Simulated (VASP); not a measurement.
Al2Au:

```xyz
3
Lattice="0.0000 3.0000 3.0000 3.0000 0.0000 3.0000 3.0000 3.0000 0.0000" Properties=species:S:1:pos:R:3 pbc="T T T"
Al    1.5000    1.5000    1.5000
Al    4.5000    4.5000    4.5000
Au    0.0000    0.0000    0.0000
```

```yaml
Program: VASP 6.6.1
Task: relaxation of cell and atoms
Functional: PBE
Potentials_or_basis: VASP PAW PBE potentials, release 64 (Al, Au)
Cutoff: 500 eV
k_mesh: 12 × 12 × 12
Occupations: gaussian, width 0.1 eV
Spin: no spin polarisation
```

At the start: pressure 3.2 GPa; volume 18.00 Å³/atom.

How do energy, volume and symmetry change on relaxing?

Over 3 steps the energy falls by 4.9 meV/atom and the volume is 18.52 Å³/atom (+2.9 %); space group Fm-3m (No. 225, to 0.1 Å) before and after.

The path:
```
step  energy change (eV)  largest force (eV/Å)  pressure (GPa)  volume (Å³)
   1              0.0000                0.0000            3.16        54.00
   2             -0.0055                0.0000           -2.27        56.83
   3             -0.0148                0.0000           -0.01        55.55
```

Final structure:
```
Al Au
1.0
     0.00000    3.02838    3.02838
     3.02838    0.00000    3.02838
     3.02838    3.02838    0.00000
Al Au
2 1
Direct
  0.25000 0.25000 0.25000
  0.75000 0.75000 0.75000
  0.00000 0.00000 0.00000
```

Run time: the PBE cell relaxation behind this (3 atoms in its input) took 36 s (wall time) on one MPI rank of Intel Xeon 8481C. The command was `mpirun -np 1 vasp_std > vasp.out`. The host was shared, so the time is rough.
